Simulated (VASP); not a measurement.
# Sb (Pm-3m) in VASP: elastic constants with LDA

Aim: the elastic constants of Sb with LDA.

Everything below comes from runs of VASP 6.6.1. Logs are shortened: lines on timing, memory, paths and dates and some standing lists are left out, and cuts for length are marked.

## Step 1: The cell of the first run

The structure is cubic, space group Pm-3m (No. 221). The conventional cell has a = 3.083 Å, b = 3.083 Å, c = 3.083 Å, α = 90.00°, β = 90.00°, γ = 90.00°. Within 4.1 Å of Sb (site symmetry m-3m) lie 6 Sb at 3.08 Å.

## Step 2: Elastic constants, LDA

INCAR reads:

```
SYSTEM = Sb
PREC = Accurate ; ENCUT = 600
EDIFF = 1E-8 ; ISMEAR = -1
SIGMA = 0.15 ; LREAL = .FALSE.
LASPH = .TRUE. ; NELM = 80
ALGO = Normal ; ISIF = 3
LWAVE = .FALSE. ; LCHARG = .FALSE.
NBANDS = 8 ; IBRION = 6
NFREE = 2 ; POTIM = 0.015
NSW = 1
```

KPOINTS reads:

```
Automatic mesh
0
G
  14 14 14
  0 0 0
```

POSCAR reads:

```
Sb
1.0
    3.0833436100      0.0000000000      0.0000000000
    0.0000000000      3.0833436100      0.0000000000
    0.0000000000      0.0000000000      3.0833436100
Sb
1
Direct
    0.0000000000      0.0000000000      0.0000000000
```

Potentials or basis: VASP PAW LDA potentials, release 64 (Sb).

Command:

```bash
$ cat potpaw_LDA.64/Sb/POTCAR > POTCAR
$ mpirun -np 1 vasp_std > vasp.out
```

OUTCAR:

```text
SYSTEM = Sb
   PREC = Accurate
   ENCUT = 600
   EDIFF = 1E-8
   ISMEAR = -1
   LREAL = .FALSE.
   LASPH = .TRUE.
   NELM = 80
   ISIF = 3
   IBRION = 6
   NFREE = 2
   POTIM = 0.015
   NSW = 1

 ion  position               nearest neighbor table
   1  0.000  0.000  0.000-

  LATTYP: Found a simple cubic cell.
 ALAT       =     3.0833436100

  Lattice vectors:

 A1 = (   3.0833436100,   0.0000000000,   0.0000000000)
 A2 = (   0.0000000000,   3.0833436100,   0.0000000000)
 A3 = (   0.0000000000,   0.0000000000,   3.0833436100)

Analysis of symmetry for initial positions (statically):
=====================================================================
 Subroutine PRICEL returns:
 Original cell was already a primitive cell.

 Routine SETGRP: Setting up the symmetry group for a
 simple cubic supercell.

 Subroutine GETGRP returns: Found 48 space group operations
 (whereof 48 operations were pure point group operations)
 out of a pool of 48 trial point group operations.

The static configuration has the point symmetry O_h .

Analysis of symmetry for dynamics (positions and initial velocities):
=====================================================================
 Subroutine PRICEL returns:
 Original cell was already a primitive cell.

 Routine SETGRP: Setting up the symmetry group for a
 simple cubic supercell.

 Subroutine GETGRP returns: Found 48 space group operations
 (whereof 48 operations were pure point group operations)
 out of a pool of 48 trial point group operations.

The dynamic configuration has the point symmetry O_h .

 Subroutine INISYM returns: Found 48 space group operations
 (whereof 48 operations are pure point group operations),
 and found     1 'primitive' translations

----------------------------------------------------------------------------------------

                                     Primitive cell

  volume of cell :      29.3134

  direct lattice vectors                    reciprocal lattice vectors
     3.083343610  0.000000000  0.000000000     0.324323243  0.000000000  0.000000000
     0.000000000  3.083343610  0.000000000     0.000000000  0.324323243  0.000000000
     0.000000000  0.000000000  3.083343610     0.000000000  0.000000000  0.324323243

  length of vectors
     3.083343610  3.083343610  3.083343610     0.324323243  0.324323243  0.324323243

  position of ions in fractional coordinates (direct lattice)
     0.000000000  0.000000000  0.000000000

  ion indices of the primitive-cell ions
   primitive index   ion index
                 1           1

----------------------------------------------------------------------------------------

 KPOINTS: Automatic mesh

Automatic generation of k-mesh.
 Grid dimensions read from file:
 generate k-points for:   14   14   14

 Generating k-lattice:

  Cartesian coordinates                     Fractional coordinates (reciprocal lattice)
     0.023165946  0.000000000  0.000000000     0.071428571  0.000000000  0.000000000
     0.000000000  0.023165946  0.000000000     0.000000000  0.071428571  0.000000000
     0.000000000  0.000000000  0.023165946     0.000000000  0.000000000  0.071428571

  Length of vectors
     0.023165946  0.023165946  0.023165946

  Shift w.r.t. Gamma in fractional coordinates (k-lattice)
     0.000000000  0.000000000  0.000000000

 Subroutine IBZKPT returns following result:
[... 85 lines left out ...]
 NGX is ok and might be reduce to    28
   NGX = 13   NGY = 13   NGZ = 13

--------------------------------------- Ionic step        1  -------------------------------------------

 number of electron       4.9999999 magnetization

 Free energy of the ion-electron system (eV)
  ---------------------------------------------------
  ext. energy  EPLUGINS =         0.00000000
  ---------------------------------------------------
  free energy    TOTEN  =        -4.80602642 eV

  energy without entropy =       -4.76918273  energy(sigma->0) =       -4.78760458

------------------------ aborting loop because EDIFF is reached ----------------------------------------

  FORCE on cell =-STRESS in cart. coord.  units (eV):
  Direction    XX          YY          ZZ          XY          YZ          ZX
  --------------------------------------------------------------------------------------
  -------------------------------------------------------------------------------------
  Total       -0.4030488     -0.4030488     -0.4030488     -0.0000000      0.0000000     -0.0000000
  in kB      -22.0293904    -22.0293904    -22.0293904     -0.0000000      0.0000000     -0.0000000
  external PRESSURE =     -22.0293904 kB  Pullay stress =       0.0000000 kB
[... 86 lines left out ...]
  FREE ENERGIE OF THE ION-ELECTRON SYSTEM (eV)
  ---------------------------------------------------
  free  energy   TOTEN  =        -4.8088281745 eV

  energy  without entropy=       -4.7724505737  energy(sigma->0) =       -4.79063937

[... ionic steps 4 to 12 ...]

--------------------------------------- Ionic step       13  -------------------------------------------

 number of electron       4.9999999 magnetization

------------------------ aborting loop because EDIFF is reached ----------------------------------------
[... 65 lines left out ...]
--------------------------------------- Ionic step       15  -------------------------------------------

 number of electron       5.0000000 magnetization

 Free energy of the ion-electron system (eV)
  ---------------------------------------------------
  ext. energy  EPLUGINS =         0.00000000
  ---------------------------------------------------
  free energy    TOTEN  =        -4.80602662 eV

  energy without entropy =       -4.76918293  energy(sigma->0) =       -4.78760478

 E-fermi :   7.1689     XC(G=0):  -9.8740

 val. band max:        7.1635321272   @ k =   0.2857   0.2143   0.0000
 cond. band min:       7.1838033508   @ k =   0.2857   0.2857   0.2857
 fundamental gap:      0.0202712236
 Fermi energy:         7.1689136972

 k-point     1 :       0.0000    0.0000    0.0000
  band No.  band energies     occupation
      1      -5.3180      2.00000
      2      10.4911      0.00000
      3      10.4911      0.00000
      4      10.4911      0.00000
      5      14.1323      0.00000
      6      14.1323      0.00000
      7      15.5191      0.00000
      8      23.8211      0.00000
[... 243 lines left out ...]
 k-point    24 :       0.3571    0.2143    0.0000
  band No.  band energies     occupation
      1      -2.9379      2.00000
      2       3.6159      2.00000
      3       7.6570      0.07436
      4      12.6531      0.00000
      5      14.2588      0.00000
      6      16.6966      0.00000
      7      19.8293      0.00000
      8      20.1838      0.00000

 [... further k-points ...]
[... 5 lines left out ...]
  --------------------------------------------------------------------------------------
  -------------------------------------------------------------------------------------
  Total       -0.4031028     -0.4031028     -0.4031028     -0.0000000     -0.0000000     -0.0000000
  in kB      -22.0323394    -22.0323394    -22.0323394     -0.0000000     -0.0000000     -0.0000000
  external PRESSURE =     -22.0323394 kB  Pullay stress =       0.0000000 kB
[... 16 lines left out ...]
  FREE ENERGIE OF THE ION-ELECTRON SYSTEM (eV)
  ---------------------------------------------------
  free  energy   TOTEN  =        -4.8060266215 eV

  energy  without entropy=       -4.7691829348  energy(sigma->0) =       -4.78760478

 INTERNAL STRAIN TENSORS FROM STRAINED CELLS
 ============================================

 INTERNAL STRAIN TENSOR FOR ION    1 for displacements in x,y,z  (eV/Angst):
          X           Y           Z          XY          YZ          ZX
  --------------------------------------------------------------------------------
  x     0.00000     0.00000     0.00000     0.00000     0.00000    -0.00000
  y     0.00000     0.00000     0.00000     0.00000     0.00000     0.00000
  z     0.00000     0.00000     0.00000     0.00000     0.00000     0.00000

 INTERNAL STRAIN TENSORS FROM DISPLACED ATOMS
 ============================================

 INTERNAL STRAIN TENSOR FOR ION    1 for displacements in x,y,z  (eV/Angst):
          X           Y           Z          XY          YZ          ZX
  --------------------------------------------------------------------------------
  x     0.00000     0.00000     0.00000     0.00000     0.00000     0.00000
  y     0.00000     0.00000     0.00000     0.00000     0.00000     0.00000
  z     0.00000     0.00000     0.00000     0.00000     0.00000     0.00000

 Eigenvectors and eigenvalues of the dynamical matrix
 ----------------------------------------------------

   1 f/i=    0.000000 THz     0.000000 2PiTHz    0.000000 cm-1     0.000000 meV
             X         Y         Z           dx          dy          dz
      0.000000  0.000000  0.000000     0.000000   -1.000000    0.000000

   2 f/i=    0.000000 THz     0.000000 2PiTHz    0.000000 cm-1     0.000000 meV
             X         Y         Z           dx          dy          dz
      0.000000  0.000000  0.000000    -1.000000    0.000000    0.000000

   3 f/i=    0.000000 THz     0.000000 2PiTHz    0.000000 cm-1     0.000000 meV
             X         Y         Z           dx          dy          dz
      0.000000  0.000000  0.000000     0.000000    0.000000    1.000000

--------------------------------------------------------------------------------------------------------

 ELASTIC MODULI CONTR FROM IONIC RELAXATION (kBar)
 Direction    XX          YY          ZZ          XY          YZ          ZX
 --------------------------------------------------------------------------------
 XX           0.0000      0.0000      0.0000      0.0000      0.0000      0.0000
 YY           0.0000      0.0000      0.0000      0.0000      0.0000      0.0000
 ZZ           0.0000      0.0000      0.0000      0.0000      0.0000      0.0000
 XY           0.0000      0.0000      0.0000      0.0000      0.0000      0.0000
 YZ           0.0000      0.0000      0.0000      0.0000      0.0000      0.0000
 ZX           0.0000      0.0000      0.0000      0.0000      0.0000      0.0000
 --------------------------------------------------------------------------------

 TOTAL ELASTIC MODULI (kBar)
 Direction    XX          YY          ZZ          XY          YZ          ZX
 --------------------------------------------------------------------------------
 XX        1515.5284    111.1244    111.1244     -0.0000      0.0000     -0.0000
 YY         111.1244   1515.5284    111.1244     -0.0000      0.0000     -0.0000
 ZZ         111.1244    111.1244   1515.5284      0.0000     -0.0000      0.0000
 XY          -0.0000     -0.0000      0.0000    114.4005      0.0000      0.0000
 YZ           0.0000      0.0000     -0.0000      0.0000    114.4005      0.0000
 ZX          -0.0000     -0.0000      0.0000      0.0000      0.0000    114.4005
 --------------------------------------------------------------------------------
```

Wall time 10 min (1 thread of Intel Xeon Platinum 8488C (Sapphire Rapids), shared host); peak memory 0.46 GiB.

Results:

```yaml
Elastic_constants_C11_C12_C44: 149, 9, 11 GPa
Voigt_bulk_modulus: 56 GPa
```

Elastic tensor in Voigt notation (GPa, in the Cartesian axes of the cell as first typed):
```
149   9   9   0   0   0
  9 149   9   0   0   0
  9   9 149   0   0   0
  0   0   0  11   0   0
  0   0   0   0  11   0
  0   0   0   0   0  11
```

Clamped-ion elastic tensor (GPa):
```
149   9   9   0   0   0
  9 149   9   0   0   0
  9   9 149   0   0   0
  0   0   0  11   0   0
  0   0   0   0  11   0
  0   0   0   0   0  11
```

Pressure term: the cell is under a tension of 2.2 GPa (a pressure of −2.2 GPa), the mean of the first three numbers on OUTCAR's first "in kB" line. With IBRION = 6, VASP's tables follow a convention in which the nine constants of the upper-left block (C11, C12, …, C33) lack the cell's pressure, while stability, moduli and sound speeds follow from the slopes of stress against strain, which include it. So 2.2 GPa was taken from those nine, and the others, such as C44, are unchanged. That makes C11 149 GPa in place of 152, and the Voigt bulk modulus 56 GPa in place of 58. The table in the OUTCAR excerpt is as VASP printed it.

Caveat: the cell is under stress, which shifts elastic constants; spin-orbit coupling is left out, which moves the levels of the heavy elements.
